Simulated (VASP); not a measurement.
# AsSe3 (R-3) in VASP: single point with PBE

Aim: the single point of AsSe3 with PBE.

All numbers are computed with VASP 6.6.1; they aren't measurements. Logs are shortened: lines on timing, memory, paths and dates and some standing lists are left out, and cuts for length are marked.

## Step 1: The cell of the first run

The structure is trigonal, space group R-3 (No. 148). The conventional cell has a = 5.772 Å, b = 5.772 Å, c = 21.366 Å, α = 90.00°, β = 90.00°, γ = 120.00°. As (site symmetry 3) has 6 Se at 2.62 to 2.64 Å and 3 As at 3.34 Å within 3.5 Å. Se (site symmetry 1) has 2 As at 2.62 to 2.64 Å and 4 Se at 2.92 to 3.46 Å within 3.5 Å.

## Step 2: Single point, PBE

INCAR

```
SYSTEM = AsSe3
ALGO = Normal ; EDIFF = 1E-6
ENCUT = 500 ; GGA = PE
GGA_COMPAT = .False. ; ISIF = 2
ISMEAR = 0 ; LASPH = .True.
LCHARG = .False. ; LREAL = .False.
LWAVE = .False. ; NBANDS = 33
NELM = 120 ; PREC = Accurate
SIGMA = 0.2
```

KPOINTS

```
k-points
0
Gamma
  3 3 3
  0 0 0
```

POSCAR

```
AsSe3
1.0
    2.8858637771      1.6661542267      7.1220501198
   -2.8858637771      1.6661542267      7.1220501198
    0.0000000000     -3.3323084590      7.1220501185
As Se
2 6
Direct
    0.8374677406      0.8374677406      0.8374677406
    0.1625322594      0.1625322594      0.1625322594
    0.1243113544      0.4365396684      0.7084988199
    0.4365396684      0.7084988199      0.1243113544
    0.7084988199      0.1243113544      0.4365396684
    0.8756886456      0.5634603316      0.2915011801
    0.5634603316      0.2915011801      0.8756886456
    0.2915011801      0.8756886456      0.5634603316
```

Potentials or basis: VASP PAW PBE potentials, release 64 (As, Se).

The run is started by

```console
$ cat potpaw_PBE.64/As/POTCAR potpaw_PBE.64/Se/POTCAR > POTCAR
$ mpirun -np 1 vasp_std > vasp.out
```

OUTCAR:

```text
SYSTEM = AsSe3
   EDIFF = 1E-6
   ENCUT = 500
   GGA = PE
   ISIF = 2
   ISMEAR = 0
   LASPH = .True.
   LREAL = .False.
   NELM = 120
   PREC = Accurate

 ion  position               nearest neighbor table
   1  0.837  0.837  0.837-   7 2.62   8 2.62   6 2.62   3 2.64   4 2.64   5 2.64
   2  0.163  0.163  0.163-   4 2.62   5 2.62   3 2.62   6 2.64   7 2.64   8 2.64
   3  0.124  0.437  0.708-   2 2.62   1 2.64
   4  0.437  0.708  0.124-   2 2.62   1 2.64
   5  0.708  0.124  0.437-   2 2.62   1 2.64
   6  0.876  0.563  0.292-   1 2.62   2 2.64
   7  0.563  0.292  0.876-   1 2.62   2 2.64
   8  0.292  0.876  0.563-   1 2.62   2 2.64

  LATTYP: Found a trigonal (rhomboedric) cell.
 ALAT       =     7.8630704916
 COS(alpha) =     0.7306001736

  Lattice vectors:

 A1 = (   2.8858637771,   1.6661542267,   7.1220501198)
 A2 = (  -2.8858637771,   1.6661542267,   7.1220501198)
 A3 = (   0.0000000000,  -3.3323084590,   7.1220501185)

Analysis of symmetry for initial positions (statically):
=====================================================================
 Subroutine PRICEL returns:
 Original cell was already a primitive cell.

 Routine SETGRP: Setting up the symmetry group for a
 trigonal (rhombohedral) supercell.

 Subroutine GETGRP returns: Found  6 space group operations
 (whereof  6 operations were pure point group operations)
 out of a pool of 12 trial point group operations.

The static configuration has the point symmetry S_6 .

Analysis of symmetry for dynamics (positions and initial velocities):
=====================================================================
 Subroutine PRICEL returns:
 Original cell was already a primitive cell.

 Routine SETGRP: Setting up the symmetry group for a
 trigonal (rhombohedral) supercell.

 Subroutine GETGRP returns: Found  6 space group operations
 (whereof  6 operations were pure point group operations)
 out of a pool of 12 trial point group operations.

The dynamic configuration has the point symmetry S_6 .

 Subroutine INISYM returns: Found  6 space group operations
 (whereof  6 operations are pure point group operations),
 and found     1 'primitive' translations

----------------------------------------------------------------------------------------

                                     Primitive cell

  volume of cell :     205.4695

  direct lattice vectors                    reciprocal lattice vectors
     2.885863777  1.666154227  7.122050120     0.173258351  0.100030756  0.046803003
    -2.885863777  1.666154227  7.122050120    -0.173258351  0.100030756  0.046803003
     0.000000000 -3.332308459  7.122050118     0.000000000 -0.200061511  0.046803003

  length of vectors
     7.863070492  7.863070492  7.863070492     0.205463207  0.205463207  0.205463207

  position of ions in fractional coordinates (direct lattice)
     0.837467741  0.837467741  0.837467741
     0.162532259  0.162532259  0.162532259
     0.124311354  0.436539668  0.708498820
     0.436539668  0.708498820  0.124311354
     0.708498820  0.124311354  0.436539668
     0.875688646  0.563460332  0.291501180
     0.563460332  0.291501180  0.875688646
     0.291501180  0.875688646  0.563460332

  ion indices of the primitive-cell ions
   primitive index   ion index
                 1           1
                 2           2
                 3           3
                 4           4
                 5           5
                 6           6
                 7           7
                 8           8

----------------------------------------------------------------------------------------

 KPOINTS: k-points

Automatic generation of k-mesh.
 Grid dimensions read from file:
 generate k-points for:    3    3    3

 Generating k-lattice:

  Cartesian coordinates                     Fractional coordinates (reciprocal lattice)
     0.057752784  0.033343585  0.015601001     0.333333333  0.000000000  0.000000000
    -0.057752784  0.033343585  0.015601001     0.000000000  0.333333333  0.000000000
     0.000000000 -0.066687170  0.015601001     0.000000000  0.000000000  0.333333333

  Length of vectors
     0.068487736  0.068487736  0.068487736

  Shift w.r.t. Gamma in fractional coordinates (k-lattice)
     0.000000000  0.000000000  0.000000000

 Subroutine IBZKPT returns following result:
 ===========================================

 Found      6 irreducible k-points:

 Following reciprocal coordinates:
            Coordinates               Weight
  0.000000  0.000000  0.000000      1.000000
  0.333333  0.000000  0.000000      6.000000
  0.333333  0.333333  0.000000      6.000000
 -0.333333  0.333333  0.000000      6.000000
  0.333333  0.333333  0.333333      2.000000
 -0.333333  0.333333  0.333333      6.000000
   k-points           NKPTS =      6   k-points in BZ     NKDIM =      6   number of bands    NBANDS=     33
   number of dos      NEDOS =    301   number of ions     NIONS =      8
   total plane-waves  NPLWV = 216000
   dimension x,y,z NGX =    60 NGY =   60 NGZ =   60
   dimension x,y,z NGXF=   120 NGYF=  120 NGZF=  120
   ions per type =               2   6
   NGX,Y,Z   is equivalent  to a cutoff of  12.69, 12.69, 12.69 a.u.
   NGXF,Y,Z  is equivalent  to a cutoff of  25.37, 25.37, 25.37 a.u.
 SYSTEM =  AsSe3
   PREC   = accura    normal or accurate (medium, high low for compatibility)
   ISTART =      0    job   : 0-new  1-cont  2-samecut
   ICHARG =      2    charge: 1-file 2-atom 10-const
   ISPIN  =      1    spin polarized calculation?
   LNONCOLLINEAR =      F non collinear calculations
   LSORBIT =      F    spin-orbit coupling
   LASPH  =      T    aspherical Exc in radial PAW
   ENCUT  =  500.0 eV  36.75 Ry    6.06 a.u.  14.34 14.34 14.34*2*pi/ulx,y,z
   NELM   =    120;   NELMIN=  2; NELMDL= -5     # of ELM steps
   EDIFF  = 0.1E-05   stopping-criterion for ELM
   LREAL  =      F    real-space projection
   EDIFFG = 0.1E-04   stopping-criterion for IOM
   NSW    =      0    number of steps for IOM
   IBRION =     -1    ionic relax: 0-MD 1-quasi-New 2-CG
   NFREE  =      0    steps in history (QN), initial steepest desc. (CG)
   ISIF   =      2    stress and relaxation
   ISYM   =      2    0-nonsym 1-usesym 2-fastsym
   POTIM  = 0.5000    time-step for ionic-motion
   TEBEG  =    0.0;   TEEND  =   0.0 temperature during run
   PSTRESS=    0.0 pullay stress
   NELECT =      46.0000    total number of electrons
   NUPDOWN=      -1.0000    fix difference up-down
   EMIN   =  10.00;   EMAX   =-10.00  energy-range for DOS
   EFERMI =   0.00;   METHOD = LEGACY
   ISMEAR =     0;   SIGMA  =   0.20  broadening in eV -4-tet -1-fermi 0-gaus
   EFERMI_NEDOS =   21; number of points for ismear=-14 and -15
   IALGO  =     38    algorithm
   IMIX   =      4    mixing-type and parameters
     AMIX     =   0.40;   BMIX     =  1.00
     AMIX_MAG =   1.60;   BMIX_MAG =  1.00
  volume/ion in A,a.u.               =      25.68       173.32
  Fermi-wavevector in a.u.,A,eV,Ry     =   0.994058  1.878497 13.444612  0.988151
  Thomas-Fermi vector in A             =   2.125983
   LORBIT       =      0    0 simple, 1 ext, 2 COOP (PROOUT), +10 PAW based schemes
   GGA     = PE    functional components
   LHFCALC =     F    Hartree Fock is set to
   AEXX    =    0.0000 exact exchange contribution
   IVDW    =     0    specifies the selected vdW correction
   LEPSILON=     F    determine dielectric tensor
   LRPA    =     F    only Hartree local field effects (RPA)
 non-spin polarized calculation
 Gauss-broadening in eV      SIGMA  =   0.20
  energy-cutoff  :      500.00
  volume of cell :      205.47
 maximum number of plane-waves:      5281
 NGX is ok and might be reduce to    60

 number of electron      46.0000001 magnetization

 Free energy of the ion-electron system (eV)
  ---------------------------------------------------
  ext. energy  EPLUGINS =         0.00000000
  ---------------------------------------------------
  free energy    TOTEN  =       -28.41357331 eV

  energy without entropy =      -28.33291176  energy(sigma->0) =      -28.37324253

 E-fermi :   3.1403     XC(G=0):  -9.0934

 val. band max:        3.1051880767   @ k =   0.3333   0.3333   0.3333
 cond. band min:       3.1404370253   @ k =  -0.3333   0.3333   0.0000
 fundamental gap:      0.0352489486
 Fermi energy:         3.1403428301

 k-point     1 :       0.0000    0.0000    0.0000
  band No.  band energies     occupation
      1     -12.3174      2.00000
      2     -10.7364      2.00000
      3      -9.0001      2.00000
      4      -9.0001      2.00000
      5      -8.9964      2.00000
      6      -8.9964      2.00000
[... 25 lines left out ...]
     32       7.2947      0.00000
     33       8.2415      0.00000

 k-point     2 :       0.3333    0.0000    0.0000
  band No.  band energies     occupation
      1     -11.7841      2.00000
      2     -10.3730      2.00000
      3     -10.3104      2.00000
      4      -9.3812      2.00000
      5      -9.3683      2.00000
      6      -9.2449      2.00000
[... 25 lines left out ...]
     32       7.5321      0.00000
     33       8.8800      0.00000

 k-point     3 :       0.3333    0.3333    0.0000
  band No.  band energies     occupation
      1     -11.7730      2.00000
      2     -10.3980      2.00000
      3     -10.2914      2.00000
      4      -9.4061      2.00000
      5      -9.3600      2.00000
      6      -9.2713      2.00000
[... 25 lines left out ...]
     32       7.4778      0.00000
     33       8.8589      0.00000

 k-point     4 :      -0.3333    0.3333    0.0000
  band No.  band energies     occupation
      1     -10.8687      2.00000
      2     -10.8568      2.00000
      3     -10.5797      2.00000
      4     -10.0408      2.00000
      5      -9.4121      2.00000
      6      -9.3812      2.00000
[... 25 lines left out ...]
     32       7.0751      0.00000
     33       8.3132      0.00000

 k-point     5 :       0.3333    0.3333    0.3333
  band No.  band energies     occupation
      1     -12.2876      2.00000
      2     -10.8106      2.00000
      3      -9.0159      2.00000
      4      -9.0159      2.00000
      5      -8.9821      2.00000
      6      -8.9821      2.00000
[... 25 lines left out ...]
     32       7.3986      0.00000
     33       9.5040      0.00000

 k-point     6 :      -0.3333    0.3333    0.3333
  band No.  band energies     occupation
      1     -11.7509      2.00000
      2     -10.4471      2.00000
      3     -10.3164      2.00000
      4      -9.3955      2.00000
      5      -9.3522      2.00000
      6      -9.2416      2.00000
[... 25 lines left out ...]
     32       7.5717      0.00000
     33       8.9458      0.00000

------------------------ aborting loop because EDIFF is reached ----------------------------------------

  FORCE on cell =-STRESS in cart. coord.  units (eV):
  Direction    XX          YY          ZZ          XY          YZ          ZX
  --------------------------------------------------------------------------------------
  -------------------------------------------------------------------------------------
  Total        0.1665769      0.1665769      0.4576631      0.0000003     -0.0000000     -0.0000000
  in kB        1.2989073      1.2989073      3.5686932      0.0000023     -0.0000000     -0.0000000
  external PRESSURE =       2.0555026 kB  Pullay stress =       0.0000000 kB

 VOLUME and BASIS-vectors are now :
 -----------------------------------------------------------------------------
  energy-cutoff  :      500.00
  volume of cell :      205.47
      direct lattice vectors                 reciprocal lattice vectors
     2.885863777  1.666154227  7.122050120     0.173258351  0.100030756  0.046803003
    -2.885863777  1.666154227  7.122050120    -0.173258351  0.100030756  0.046803003
     0.000000000 -3.332308459  7.122050118     0.000000000 -0.200061511  0.046803003

 POSITION                                       TOTAL-FORCE (eV/Angst)
 -----------------------------------------------------------------------------------
      0.00000     -0.00000     17.89346         0.000000     -0.000000      0.021451
      0.00000     -0.00000      3.47269         0.000000      0.000000     -0.021451
     -0.90105     -1.42647      9.04037        -0.014011     -0.029608     -0.030685
     -0.78484      1.49357      9.04037        -0.018636      0.026938     -0.030685
      1.68589     -0.06709      9.04037         0.032647      0.002671     -0.030685
      0.90105      1.42647     12.32578         0.014011      0.029608      0.030685
      0.78484     -1.49357     12.32578         0.018636     -0.026938      0.030685
     -1.68589      0.06709     12.32578        -0.032647     -0.002671      0.030685
 -----------------------------------------------------------------------------------
    total drift:                                0.000000      0.000000     -0.000000

  FREE ENERGIE OF THE ION-ELECTRON SYSTEM (eV)
  ---------------------------------------------------
  free  energy   TOTEN  =       -28.4135733103 eV

  energy  without entropy=      -28.3329117588  energy(sigma->0) =      -28.37324253
```

It took 1.7 min on 1 thread of Intel Xeon 8481C, shared host; peak memory 0.47 GiB.

Results:

```
Free energy            : -28.4136 eV
Pressure               : 0.2 GPa
Largest force          : 0.045 eV/Å
Band gap on the k mesh : zero (bands 23 and 24 overlap by 0.90 eV)
```

Forces in eV/Å, atoms in the order of the input:
```
As   0.000  0.000  0.021
As   0.000  0.000 -0.021
Se  -0.014 -0.030 -0.031
Se  -0.019  0.027 -0.031
Se   0.033  0.003 -0.031
Se   0.014  0.030  0.031
Se   0.019 -0.027  0.031
Se  -0.033 -0.003  0.031
```

Stress tensor (GPa, compression positive):
```
0.13 0.00 0.00
0.00 0.13 0.00
0.00 0.00 0.36
```

Levels at points of the mesh, in eV from the Fermi level:
```csv
k point,band 19,band 20,band 21,band 22,band 23,band 24,band 25,band 26,band 27,band 28
"(0.00, 0.00, 0.00)",-1.54,-1.54,-1.14,0.06,0.90,0.90,1.08,1.08,2.47,2.47
```

Caveat: the k points lie up to 0.43 Å⁻¹ apart, too coarse for converged energies and pressures of a metal.

The gap in the log of VASP goes by the Fermi energy; the results here count the filled bands.